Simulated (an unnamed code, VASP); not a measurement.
**SnO2 in VASP and in the unnamed code**

File INCAR:

```
ALGO = Normal
EDIFF = 1E-6
ENCUT = 1340
GGA = CA
GGA_COMPAT = F
ISIF = 2
ISMEAR = 0
LASPH = T
LCHARG = T
LELF = T
LREAL = F
LVHAR = T
LWAVE = F
NBANDS = 35
NELM = 120
PREC = Accurate
SIGMA = 0.05
```

KPOINTS

```
k-points
0
Gamma
  6 6 8
```

Contents of POSCAR:

```
SnO2
1.0
    4.6504524040      0.0000000000      0.0000000000
    0.0000000000      4.6533827826      0.0000000000
    0.0000000000      0.0000000000      3.2857199819
Sn O
2 4
Direct
    0.5000000000      0.5000000000      0.5000000000
    0.0000000000      0.0000000000      0.0000000000
    0.3055669685      0.3065721192      0.0000000000
    0.8055669685      0.1934278808      0.5000000000
    0.1944330315      0.8065721192      0.5000000000
    0.6944330315      0.6934278808      0.0000000000
```

Input for the unnamed code:

```yaml
crystal:
  lattice:
    - [4.650452404, 0.0, 0.0]
    - [0.0, 4.6533827826, 0.0]
    - [0.0, 0.0, 3.2857199819]
  atoms:
    - { symbol: Sn, position: [0.5, 0.5, 0.5] }
    - { symbol: Sn, position: [0.0, 0.0, 0.0] }
    - { symbol: O, position: [0.3055669685, 0.3065721192, 0.0] }
    - { symbol: O, position: [0.8055669685, 0.1934278808, 0.5] }
    - { symbol: O, position: [0.1944330315, 0.8065721192, 0.5] }
    - { symbol: O, position: [0.6944330315, 0.6934278808, 0.0] }
basis:
  ecutwfc: 420
kpoints:
  mp_grid: { grid: [6, 6, 8] }
hamiltonian:
  xc: lda
scf:
  occupations: { method: gaussian, width: 0.05 }
output:
  forces: true
  stress: true
  eigenvalues: true
```

Change from the starting cell: strain -0.015 along x and y, +0.030 along z, atoms carried along.

Alike in both runs: task single point; functional LDA; k mesh 6 × 6 × 8; occupations gaussian, width 0.05 eV; no spin polarisation.

```csv
,VASP,unnamed code
version,VASP 6.6.1,unnamed code
potentials or method,"VASP PAW LDA potentials, release 64 (Sn_d, O_h)","scalar-relativistic, plane waves, PAW"
plane-wave cutoff (eV),1340,420
valence electrons in the cell,52,52
```

The unnamed code gave:

| Item | Value |
| --- | --- |
| gap on the k mesh at the Fermi level (eV) | 1.04 |
| least direct gap on the mesh (eV) | 1.04 |
| pressure (GPa) | -1.3 |
| traceless stress, the component that is largest in VASP (GPa) | -6.45 |
| rms of the force components (eV/Å) | 0.081 |

Task: Which values does VASP return?

Result: gap on the k mesh at the Fermi level (eV): 1.09; least direct gap on the mesh (eV): 1.09; pressure (GPa): -0.5; traceless stress, the component that is largest in VASP (GPa): -6.29; rms of the force components (eV/Å): 0.080.

LDA's correlation is that of Perdew and Zunger in VASP and of Perdew and Wang (1992) in the unnamed code. Atom by atom the forces differ by 0.001 eV/Å (rms over components).

How long it took:

- unnamed code: 2.1 s of wall time on 2 threads of an AMD EPYC 9R45 (Zen 5), started by `dft run input.yaml --threads 2 --pin off --max-ram 5120MiB --backend cpu --events-out ev --progress --plain --runs-dir out`.

Each time is that of a single run on a host shared with other jobs, which can slow it. A time includes anything else that the run computed. The unnamed code was a development build.
